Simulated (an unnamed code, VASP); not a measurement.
# One calculation of ZrS2, two programs

The input POSCAR:

```
ZrS2
1.0
    4.7506320000      0.0000000000      0.0000000000
   -2.3753160000      4.1141710000      0.0000000000
    0.0000000000      0.0000000000      3.1054910000
S Zr
2 1
Direct
    0.3333000000      0.6667000000      0.4500000000
    0.6667000000      0.3333000000      0.5500000000
    0.0000000000      0.0000000000      0.0000000000
```

Contents of INCAR.step1:

```
PREC = Accurate
ENCUT = 550
ISMEAR = -1
SIGMA = 0.1
LREAL = F
LASPH = T
NELM = 120
NBANDS = 19
GGA = PE
ALGO = Normal
EDIFF = 1E-5
LWAVE = T
LCHARG = F
GGA_COMPAT = F
```

Contents of INCAR.step2:

```
PREC = Accurate
ENCUT = 550
EDIFF = 1E-6
ISMEAR = -1
SIGMA = 0.1
LREAL = F
LASPH = T
NELM = 120
ALGO = Normal
ISIF = 2
LWAVE = F
LCHARG = F
METAGGA = R2SCAN
LMIXTAU = T
NBANDS = 19
ISTART = 1
GGA_COMPAT = F
```

File KPOINTS:

```
Automatic mesh
0
Gamma
  8 8 11
```

Input for the unnamed code:

```yaml
crystal:
  lattice:
    - [4.750632, 0.0, 0.0]
    - [-2.375316, 4.114171, 0.0]
    - [0.0, 0.0, 3.105491]
  atoms:
    - { symbol: S, position: [0.3333, 0.6667, 0.45] }
    - { symbol: S, position: [0.6667, 0.3333, 0.55] }
    - { symbol: Zr, position: [0.0, 0.0, 0.0] }
  symmetry: { tolerance: 0.0003 }
kpoints:
  mp_grid: { grid: [8, 8, 11], shift: [0, 0, 0] }
  band_path:
    path:
      - [0.0, 0.0, 0.0]
      - [0.5, 1.8e-07, 0.0]
      - [0.33333333, 0.33333352, 0.0]
      - [0.0, 0.0, 0.0]
      - [0.0, 0.0, 0.5]
      - [0.5, 1.8e-07, 0.5]
      - [0.33333333, 0.33333352, 0.5]
      - [0.0, 0.0, 0.5]
      - [0.5, 1.8e-07, 0.5]
      - [0.5, 1.8e-07, 0.0]
      - [0.33333333, 0.33333352, 0.5]
    npoints: 6
magnetization:
  spin_polarized: false
scf:
  occupations: { method: fermi_dirac }
  lower_state_search: "off"
  max_iter: 200
hamiltonian:
  pseudopotentials: { kind: paw }
  xc: r2scan
basis:
  ecutwfc: 500
  fft_grid_basis: typed
output:
  forces: true
  stress: true
  eigenvalues: true
  bader: true
  populations: true
  elf: true
  write_potential: true
  volumetric_format: npy
  dos:
    e_range: [-12, 8]
    de: 0.05
    projected: { site_lists: { S: [S], Zr: [Zr] } }
checkpoint:
  read: saved_state
```

Alike in both runs: task single point; functional r2SCAN; k mesh 8 × 8 × 11; no spin polarisation.

```csv
,VASP,unnamed code
version,VASP 6.6.1,unnamed code
potentials or method,"VASP PAW PBE potentials, release 64 (S, Zr_sv)",PAW plane waves
plane-wave cutoff (eV),550,500
occupations,"fermi-dirac, width 0.1 eV",fermi-dirac
valence electrons in the cell,24,24
```

|  | VASP | unnamed code | unnamed code less VASP |
| --- | --- | --- | --- |
| pressure (GPa) | -12.5 | -12.4 | +0.07 |
| traceless stress, the component that is largest in VASP (GPa) | 6.98 | 6.93 | -0.051 |
| rms of the force components (eV/Å) | 0.036 | 0.036 | 0.0000 |

VASP's potentials were made for PBE, not for r2SCAN. Atom by atom the forces differ by 0.000 eV/Å (rms over components). The unnamed code's warnings: structure snapped to symmetry.
